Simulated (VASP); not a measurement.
# LaVSe2O (C2/m) in VASP: single point with PBEsol+U

Aim: the single point of LaVSe2O with PBEsol+U.

Program: VASP 6.6.1. These are calculated values, not measurements. Logs are shortened: lines on timing, memory, paths and dates and some standing lists are left out, and cuts for length are marked.

**1. The cell of the first run**

It takes space group C2/m (No. 12, monoclinic). Conventional cell: a = 11.712 Å, b = 3.886 Å, c = 8.436 Å, α = 90.00°, β = 90.19°, γ = 90.00°. Within 3.3 Å of La (site symmetry m) lie 3 O at 2.40 to 2.50 Å and 6 Se at 3.16 to 3.25 Å. V (site symmetry 2/m) has 2 O at 1.97 Å and 4 Se at 2.63 Å within 2.7 Å. V (site symmetry 2/m) has 6 Se at 2.57 to 2.59 Å within 3.4 Å. Within 3.4 Å of Se (site symmetry m) lie 3 V at 2.59 to 2.63 Å and 4 O at 3.21 to 3.35 Å and 3 La at 3.25 Å. Within 3.7 Å of Se (site symmetry m) lie 2 V at 2.57 Å and 3 La at 3.16 to 3.22 Å and 7 Se at 3.27 to 3.69 Å and 1 O at 3.44 Å. Within 2.6 Å of O (site symmetry m) lie 1 V at 1.97 Å and 3 La at 2.40 to 2.50 Å.

**2. Single point, PBEsol+U, collinear spin, ferromagnetic start**

Contents of INCAR:

```
PREC = Accurate ; ENCUT = 600
EDIFF = 1E-6 ; ISMEAR = 0
SIGMA = 0.05 ; LREAL = False
LASPH = True ; NELM = 200
ALGO = Normal ; ISIF = 2
LWAVE = False ; LCHARG = False
ISPIN = 2 ; MAGMOM = 0 0 2 2 0 0 0 0 0 0
LORBIT = 11 ; LMAXMIX = 6
LDAU = True ; LDAUTYPE = 2
LDAUL = -1 2 -1 -1 ; LDAUU = 0 5 0 0
LDAUJ = 0 0 0 0 ; LDAUPRINT = 1
GGA = PS ; NBANDS = 57
GGA_COMPAT = False ; KPAR = 4
```

Contents of KPOINTS:

```
regular mesh
0
Gamma
  5 5 3
```

Contents of POSCAR:

```
LaVSe2O
1.0
    5.8559504600     -1.9428501500      0.0000000000
    5.8559504600      1.9428501500      0.0000000000
   -0.0282300000      0.0000000000      8.4362506600
La V Se O
2 2 4 2
Direct
    0.2303200000      0.2303200000      0.1979300000
    0.7696800000      0.7696800000      0.8020700000
    0.5000000000      0.5000000000      0.0000000000
    0.0000000000      0.0000000000      0.5000000000
    0.9530700000      0.9530700000      0.1994400000
    0.0469300000      0.0469300000      0.8005600000
    0.6406800000      0.6406800000      0.4648300000
    0.3593200000      0.3593200000      0.5351700000
    0.6629000000      0.6629000000      0.0582000000
    0.3371000000      0.3371000000      0.9418000000
```

Potentials or basis: VASP PAW PBE potentials, release 64 (La, V_sv, Se, O).

Started as:

```sh
$ cat potpaw_PBE.64/La/POTCAR potpaw_PBE.64/V_sv/POTCAR potpaw_PBE.64/Se/POTCAR potpaw_PBE.64/O/POTCAR > POTCAR
$ mpirun -np 4 vasp_std > vasp.out
```

OUTCAR:

```text
PREC = Accurate
   ENCUT = 600
   EDIFF = 1E-6
   ISMEAR = 0
   LREAL = False
   LASPH = True
   NELM = 200
   ISIF = 2
   ISPIN = 2
   LORBIT = 11
   GGA = PS

 ion  position               nearest neighbor table
   1  0.230  0.230  0.198-   9 2.40   9 2.40  10 2.50   7 3.16   7 3.16   8 3.22
   2  0.770  0.770  0.802-  10 2.40  10 2.40   9 2.50   8 3.16   8 3.16   7 3.22
   3  0.500  0.500  0.000-   9 1.97  10 1.97   6 2.63   6 2.63   5 2.63   5 2.63
   4  0.000  0.000  0.500-   7 2.57   7 2.57   8 2.57   8 2.57   5 2.59   6 2.59
   5  0.953  0.953  0.199-   4 2.59   3 2.63   3 2.63
   6  0.047  0.047  0.801-   4 2.59   3 2.63   3 2.63
   7  0.641  0.641  0.465-   4 2.57   4 2.57   1 3.16   1 3.16   2 3.22
   8  0.359  0.359  0.535-   4 2.57   4 2.57   2 3.16   2 3.16   1 3.22
   9  0.663  0.663  0.058-   3 1.97   1 2.40   1 2.40   2 2.50
  10  0.337  0.337  0.942-   3 1.97   2 2.40   2 2.40   1 2.50

  LATTYP: Found a base centered monoclinic cell.
 ALAT       =    11.7119009200
 B/A-ratio  =     0.3317736657
 C/A-ratio  =     0.7203184137
 COS(beta)  =    -0.0033462545

  Lattice vectors:

 A1 = (   5.8559504600,  -1.9428501500,   0.0000000000)
 A2 = (   5.8559504600,   1.9428501500,   0.0000000000)
 A3 = (  -0.0282300000,   0.0000000000,   8.4362506600)

Analysis of symmetry for initial positions (statically):
=====================================================================
 Subroutine PRICEL returns:
 Original cell was already a primitive cell.

 Routine SETGRP: Setting up the symmetry group for a
 base centered monoclinic supercell.

 Subroutine GETGRP returns: Found  4 space group operations
 (whereof  4 operations were pure point group operations)
 out of a pool of  4 trial point group operations.

The static configuration has the point symmetry C_2h.

Analysis of symmetry for dynamics (positions and initial velocities):
=====================================================================
 Subroutine PRICEL returns:
 Original cell was already a primitive cell.

 Routine SETGRP: Setting up the symmetry group for a
 base centered monoclinic supercell.

 Subroutine GETGRP returns: Found  4 space group operations
 (whereof  4 operations were pure point group operations)
 out of a pool of  4 trial point group operations.

The dynamic configuration has the point symmetry C_2h.

Analysis of structural, dynamic, and magnetic symmetry:
=====================================================================
 Subroutine PRICEL returns:
 Original cell was already a primitive cell.

 Routine SETGRP: Setting up the symmetry group for a
 base centered monoclinic supercell.

 Subroutine GETGRP returns: Found  4 space group operations
 (whereof  4 operations were pure point group operations)
 out of a pool of  4 trial point group operations.

The overall configuration has the point symmetry C_2h.

 Subroutine INISYM returns: Found  4 space group operations
 (whereof  4 operations are pure point group operations),
 and found     1 'primitive' translations

----------------------------------------------------------------------------------------

                                     Primitive cell

  volume of cell :     191.9624

  direct lattice vectors                    reciprocal lattice vectors
     5.855950460 -1.942850150  0.000000000     0.085383236 -0.257353867  0.000285716
     5.855950460  1.942850150  0.000000000     0.085383236  0.257353867  0.000285716
    -0.028230000  0.000000000  8.436250660     0.000000000  0.000000000  0.118536070

  length of vectors
     6.169831642  6.169831642  8.436297893     0.271148284  0.271148284  0.118536070

  position of ions in fractional coordinates (direct lattice)
     0.230320000  0.230320000  0.197930000
     0.769680000  0.769680000  0.802070000
     0.500000000  0.500000000  0.000000000
     0.000000000  0.000000000  0.500000000
     0.953070000  0.953070000  0.199440000
[... 155 lines left out ...]
  o =  0.0448  v =  0.0000  0.0000  0.0000  0.0000  0.0000  0.0000  0.0000 -0.3074 -0.8909  0.3344      0.0000  0.0000  0.0000  0.0000  0.0000  0.0000  0.0000  0.0000  0.0000  0.0000
  o =  0.0574  v =  0.0000  0.0000  0.0000  0.0000  0.0000 -0.9569 -0.2903  0.0000  0.0000  0.0000      0.0000  0.0000  0.0000  0.0000  0.0000  0.0000  0.0000  0.0000  0.0000  0.0000
  o =  0.0846  v = -0.9633 -0.2685  0.0000  0.0000  0.0000  0.0000  0.0000  0.0000  0.0000  0.0000      0.0000  0.0000  0.0000  0.0000  0.0000  0.0000  0.0000  0.0000  0.0000  0.0000
  o =  0.1442  v =  0.0000  0.0000  0.0000  0.0000  0.0000 -0.2903  0.9569  0.0000  0.0000  0.0000      0.0000  0.0000  0.0000  0.0000  0.0000  0.0000  0.0000  0.0000  0.0000  0.0000
  o =  0.2055  v =  0.0000  0.0000  0.0000  0.0000  0.0000  0.0000  0.0000 -0.3706  0.4357  0.8202      0.0000  0.0000  0.0000  0.0000  0.0000  0.0000  0.0000  0.0000  0.0000  0.0000
  o =  0.2356  v = -0.2685  0.9633  0.0000  0.0000  0.0000  0.0000  0.0000  0.0000  0.0000  0.0000      0.0000  0.0000  0.0000  0.0000  0.0000  0.0000  0.0000  0.0000  0.0000  0.0000
  o =  0.2767  v =  0.0000  0.0000 -0.4949  0.4847  0.7212  0.0000  0.0000  0.0000  0.0000  0.0000      0.0000  0.0000  0.0000  0.0000  0.0000  0.0000  0.0000  0.0000  0.0000  0.0000
  o =  0.8899  v =  0.0000  0.0000  0.6559 -0.3360  0.6759  0.0000  0.0000  0.0000  0.0000  0.0000      0.0000  0.0000  0.0000  0.0000  0.0000  0.0000  0.0000  0.0000  0.0000  0.0000
  o =  0.9172  v =  0.0000  0.0000 -0.5699 -0.8076  0.1516  0.0000  0.0000  0.0000  0.0000  0.0000      0.0000  0.0000  0.0000  0.0000  0.0000  0.0000  0.0000  0.0000  0.0000  0.0000

atom =   4  type =  2  l = 2

 onsite density matrix

spin component  1

  0.4178  0.1728  0.0000  0.0000  0.0000
  0.1728  0.8321  0.0000  0.0000  0.0000
  0.0000  0.0000  0.2450 -0.0310  0.0670
  0.0000  0.0000 -0.0310  0.6651 -0.3514
  0.0000  0.0000  0.0670 -0.3514  0.2857

spin component  2

  0.1911 -0.0357  0.0000  0.0000  0.0000
 -0.0357  0.0349  0.0000  0.0000  0.0000
  0.0000  0.0000  0.1370  0.0385  0.0105
  0.0000  0.0000  0.0385  0.0440  0.0082
  0.0000  0.0000  0.0105  0.0082  0.0368

 occupancies and eigenvectors

  o =  0.0271  v =  0.0000  0.0000  0.0000  0.0000  0.0000 -0.2125 -0.9772  0.0000  0.0000  0.0000      0.0000  0.0000  0.0000  0.0000  0.0000  0.0000  0.0000  0.0000  0.0000  0.0000
  o =  0.0280  v =  0.0000  0.0000  0.0000  0.0000  0.0000  0.0000  0.0000 -0.2506  0.8414 -0.4788      0.0000  0.0000  0.0000  0.0000  0.0000  0.0000  0.0000  0.0000  0.0000  0.0000
  o =  0.0377  v =  0.0000  0.0000  0.0000  0.0000  0.0000  0.0000  0.0000  0.2545 -0.4199 -0.8712      0.0000  0.0000  0.0000  0.0000  0.0000  0.0000  0.0000  0.0000  0.0000  0.0000
  o =  0.0661  v =  0.0000  0.0000  0.2324 -0.4832 -0.8441  0.0000  0.0000  0.0000  0.0000  0.0000      0.0000  0.0000  0.0000  0.0000  0.0000  0.0000  0.0000  0.0000  0.0000  0.0000
  o =  0.1523  v =  0.0000  0.0000  0.0000  0.0000  0.0000  0.0000  0.0000 -0.9340 -0.3402 -0.1089      0.0000  0.0000  0.0000  0.0000  0.0000  0.0000  0.0000  0.0000  0.0000  0.0000
  o =  0.1988  v =  0.0000  0.0000  0.0000  0.0000  0.0000 -0.9772  0.2125  0.0000  0.0000  0.0000      0.0000  0.0000  0.0000  0.0000  0.0000  0.0000  0.0000  0.0000  0.0000  0.0000
  o =  0.2491  v =  0.0000  0.0000  0.9679  0.2004  0.1518  0.0000  0.0000  0.0000  0.0000  0.0000      0.0000  0.0000  0.0000  0.0000  0.0000  0.0000  0.0000  0.0000  0.0000  0.0000
  o =  0.3552  v = -0.9402  0.3407  0.0000  0.0000  0.0000  0.0000  0.0000  0.0000  0.0000  0.0000      0.0000  0.0000  0.0000  0.0000  0.0000  0.0000  0.0000  0.0000  0.0000  0.0000
  o =  0.8806  v =  0.0000  0.0000 -0.0958  0.8523 -0.5142  0.0000  0.0000  0.0000  0.0000  0.0000      0.0000  0.0000  0.0000  0.0000  0.0000  0.0000  0.0000  0.0000  0.0000  0.0000
  o =  0.8947  v =  0.3407  0.9402  0.0000  0.0000  0.0000  0.0000  0.0000  0.0000  0.0000  0.0000      0.0000  0.0000  0.0000  0.0000  0.0000  0.0000  0.0000  0.0000  0.0000  0.0000

 number of electron      83.9999994 magnetization       3.9999227

 Free energy of the ion-electron system (eV)
  ---------------------------------------------------
  ext. energy  EPLUGINS =         0.00000000
  ---------------------------------------------------
  free energy    TOTEN  =       -68.80676524 eV

  energy without entropy =      -68.80676524  energy(sigma->0) =      -68.80676524

 E-fermi :   7.4125     XC(G=0): -10.7213

 val. band max:        7.1556633512   @ k =   0.0000   0.0000   0.3333
 cond. band min:       7.6866400300   @ k =   0.4000   0.4000   0.0000
 fundamental gap:      0.5309766788
 Fermi energy:         7.4124727418

 spin component 1

 k-point     1 :       0.0000    0.0000    0.0000
  band No.  band energies     occupation
      1     -59.0169      1.00000
      2     -58.7588      1.00000
      3     -33.1414      1.00000
      4     -33.0238      1.00000
      5     -32.9113      1.00000
      6     -32.7003      1.00000
[... 1357 lines left out ...]
     53       9.5148      0.00000
     54       9.5685      0.00000
 Fermi energy:         7.4124727418

 spin component 2

 k-point     1 :       0.0000    0.0000    0.0000
  band No.  band energies     occupation
      1     -57.0872      1.00000
      2     -56.7753      1.00000
      3     -31.4068      1.00000
      4     -31.3878      1.00000
      5     -31.2681      1.00000
      6     -30.6064      1.00000
[... 1357 lines left out ...]
     53       9.6915      0.00000
     54       9.7110      0.00000
 [bands above 54 left out]

------------------------ aborting loop because EDIFF is reached ----------------------------------------

  FORCE on cell =-STRESS in cart. coord.  units (eV):
  Direction    XX          YY          ZZ          XY          YZ          ZX
  --------------------------------------------------------------------------------------
  -------------------------------------------------------------------------------------
  Total        1.2781076      0.5358614     -0.0753030      0.0000000      0.0000000      0.4942369
  in kB       10.6674800      4.4724641     -0.6285023      0.0000000      0.0000000      4.1250535
  external PRESSURE =       4.8371473 kB  Pullay stress =       0.0000000 kB

 VOLUME and BASIS-vectors are now :
 -----------------------------------------------------------------------------
  energy-cutoff  :      600.00
  volume of cell :      191.96
      direct lattice vectors                 reciprocal lattice vectors
     5.855950460 -1.942850150  0.000000000     0.085383236 -0.257353867  0.000285716
     5.855950460  1.942850150  0.000000000     0.085383236  0.257353867  0.000285716
    -0.028230000  0.000000000  8.436250660     0.000000000  0.000000000  0.118536070

 POSITION                                       TOTAL-FORCE (eV/Angst)
 -----------------------------------------------------------------------------------
      2.69190      0.00000      1.66979         0.000306      0.000000     -0.173927
      8.99177      0.00000      6.76646        -0.000306      0.000000      0.173927
      5.85595      0.00000      0.00000        -0.000000      0.000000      0.000000
     -0.01412      0.00000      4.21813        -0.000000     -0.000000      0.000000
     11.15663      0.00000      1.68253        -0.083415      0.000000      0.026300
      0.52704      0.00000      6.75372         0.083415      0.000000     -0.026300
      7.49046      0.00000      3.92142         0.339427      0.000000     -0.059656
      4.19321      0.00000      4.51483        -0.339427      0.000000      0.059656
      7.76218      0.00000      0.49099         0.600755      0.000000      0.151996
      3.92149      0.00000      7.94526        -0.600755      0.000000     -0.151996
 -----------------------------------------------------------------------------------
    total drift:                               -0.000000     -0.000000      0.000000

  FREE ENERGIE OF THE ION-ELECTRON SYSTEM (eV)
  ---------------------------------------------------
  free  energy   TOTEN  =       -68.8067652406 eV

  energy  without entropy=      -68.8067652406  energy(sigma->0) =      -68.80676524

 total charge

# of ion       s       p       d       f       tot
--------------------------------------------------
    1        2.027   5.661   0.612   0.210   8.510
    2        2.027   5.661   0.612   0.210   8.510
    3        2.231   6.209   2.853   0.000  11.293
    4        2.227   6.181   2.868   0.000  11.276
    5        1.439   2.466   0.023   0.000   3.928
    6        1.439   2.466   0.023   0.000   3.928
    7        1.448   2.440   0.027   0.000   3.915
    8        1.448   2.440   0.027   0.000   3.915
    9        1.557   3.457   0.000   0.000   5.013
   10        1.557   3.457   0.000   0.000   5.013
--------------------------------------------------
tot         17.399  40.438   7.045   0.420  65.302

 magnetization (x)

# of ion       s       p       d       f       tot
--------------------------------------------------
    1        0.001  -0.001   0.002   0.003   0.004
    2        0.001  -0.001   0.002   0.003   0.004
    3        0.023   0.019   1.924   0.000   1.967
    4        0.023   0.020   1.994   0.000   2.037
    5       -0.004  -0.055   0.005   0.000  -0.053
    6       -0.004  -0.055   0.005   0.000  -0.053
    7       -0.003  -0.065   0.004   0.000  -0.064
    8       -0.003  -0.065   0.004   0.000  -0.064
    9       -0.001  -0.009   0.000   0.000  -0.010
   10       -0.001  -0.009   0.000   0.000  -0.010
--------------------------------------------------
tot          0.032  -0.218   3.940   0.006   3.759
```

It took 12 min on 4 MPI ranks of AMD EPYC 7R43 (Zen 3), shared host; peak memory 0.93 GiB.

Results:

* Free energy: -68.8068 eV
* Pressure: 0.5 GPa
* Largest force: 0.620 eV/Å
* Band gap on the k mesh: 0.53 eV (least direct gap 0.79 eV)
* Net moment: 4.00 μB per cell
* Site moments: La +0.00; V +1.97, +2.04; Se -0.05, -0.06 (each value once); O -0.01 μB
* Valence electrons inside the program's atomic spheres: La 8.51; V 11.29, 11.28; Se 3.93, 3.92 (each value once); O 5.01

Forces in eV/Å, atoms in the order of the input:
```
La   0.000  0.000 -0.174
La   0.000  0.000  0.174
V    0.000  0.000  0.000
V    0.000  0.000  0.000
Se  -0.083  0.000  0.026
Se   0.083  0.000 -0.026
Se   0.339  0.000 -0.060
Se  -0.339  0.000  0.060
O    0.601  0.000  0.152
O   -0.601  0.000 -0.152
```

Levels at points of the mesh, in eV from the valence-band top:
Spin up:
| k point | band 41 | band 42 | band 43 | band 44 | band 45 | band 46 | band 47 | band 48 |
| --- | --- | --- | --- | --- | --- | --- | --- | --- |
| (0.00, 0.00, 0.00) | -1.59 | -0.98 | -0.91 | -0.09 | 0.76 | 0.81 | 1.22 | 1.42 |
Spin down:
| k point | band 36 | band 37 | band 38 | band 39 | band 40 | band 41 | band 42 | band 43 | band 44 | band 45 |
| --- | --- | --- | --- | --- | --- | --- | --- | --- | --- | --- |
| (0.00, 0.00, 0.00) | -2.32 | -2.27 | -0.98 | -0.92 | -0.11 | 1.29 | 1.54 | 1.85 | 1.90 | 2.01 |

Eigenvalues of the final occupation matrices:
| site | spin | trace | eigenvalues |
| --- | --- | --- | --- |
| site 3 d | 1 | 2.40 | 0.08 0.24 0.28 0.89 0.92 |
| site 3 d | 2 | 0.47 | 0.02 0.04 0.06 0.14 0.21 |
| site 4 d | 1 | 2.45 | 0.07 0.25 0.36 0.88 0.89 |
| site 4 d | 2 | 0.44 | 0.03 0.03 0.04 0.15 0.20 |

Caveat: the PAW data sets were made with another functional, which shifts forces and pressure a little; spin-orbit coupling is left out, which moves the levels of the heavy elements. A k mesh can miss the band edges.
